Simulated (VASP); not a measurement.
**InP3: single point with r2SCAN**

The system is InP3.

```xyz
4
Lattice="0.0000 3.2589 3.2589 3.2589 0.0000 3.2589 3.2589 3.2589 0.0000" Properties=species:S:1:pos:R:3 pbc="T T T"
In    0.0000    0.0000    0.0000
P     3.2589    3.2589    3.2589
P     1.6294    1.6294    1.6294
P     4.8883    4.8883    4.8883
```

* Program: VASP 6.6.1
* Task: single point
* Functional: r2SCAN
* Potentials or basis: VASP PAW PBE potentials, release 64 (In_d, P)
* Cutoff: 550 eV
* k mesh: 6 × 6 × 6
* Occupations: gaussian, width 0.1 eV
* Spin: no spin polarisation

```yaml
Pressure: 0.0 GPa
Band_gap_on_the_k_mesh: zero (bands 14 and 15 overlap by 2.68 eV)
```

Levels at points of the mesh, in eV from the Fermi level:
```tsv
k point	band 12	band 13	band 14	band 15	band 16	band 17
(0.00, 0.00, 0.00)	-3.27	-3.27	-3.27	-0.88	-0.88	-0.88
(0.50, 0.00, 0.00)	-3.59	-3.59	-0.28	0.72	2.03	2.03
(0.50, 0.50, 0.00)	0.43	0.65	0.65	1.53	1.84	1.84
```

Run time: 2.6 min on 1 thread of Intel Xeon 8481C, with other jobs on the host, peak memory 0.22 GiB.

Caveat: the PAW data sets were made with another functional, which shifts forces and pressure a little; spin-orbit coupling is left out, which moves the levels of the heavy elements.
